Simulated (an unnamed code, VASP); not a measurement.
# InP3: VASP beside the unnamed code

```
CELL_PARAMETERS angstrom
3.71759 2.14635 3.34486
-3.71759 2.14635 3.34486
0.00000 -4.29270 3.34486
ATOMIC_POSITIONS crystal
In 0.27041 0.27041 0.27041
In 0.72959 0.72959 0.72959
P 0.79730 0.24499 0.79730
P 0.79730 0.79730 0.24499
P 0.24499 0.79730 0.79730
P 0.20270 0.75501 0.20270
P 0.75501 0.20270 0.20270
P 0.20270 0.20270 0.75501
```

Alike in both runs: functional r2SCAN; k mesh 6 × 6 × 6; occupations fermi-dirac, width 0.1 eV; no spin polarisation.

The unnamed code relaxed the structure, and its values are those at the end. VASP's run is a single point on that final structure, the one shown.

|  | VASP | unnamed code |
| --- | --- | --- |
| version | VASP 6.6.1 | unnamed code |
| potentials or method | VASP PAW PBE potentials, release 64 (In_d, P), cutoff 520 eV | PAW plane waves |
| valence electrons in the cell | 56 | 56 |

```tsv
	VASP	unnamed code	unnamed code less VASP
pressure (GPa)	0.9	1.3	+0.40
rms of the force components (eV/Å)	0.053	0.002	-0.0509
```

VASP's potentials were made for PBE, not for r2SCAN. The unnamed code's warnings: stress scf threshold loose.

Cost of the runs:

|  | VASP | unnamed code |
| --- | --- | --- |
| wall time | not given | 70 s |
| run on | 1 core | 2 threads |
| processor | Intel Xeon 8259CL | Arm Neoverse V1 |
| launch command | `mpirun -np 1 vasp_std > vasp.out` | `dft run input.yaml --threads 2 --pin off --max-ram 5632MiB --backend cpu --events-out ev --progress --plain --runs-dir out` |

Each time is that of a single run on a host shared with other jobs, which can slow it. The unnamed code's time covers its whole relaxation, of 4 steps. The unnamed code was a development build. These times show the scale of the cost.
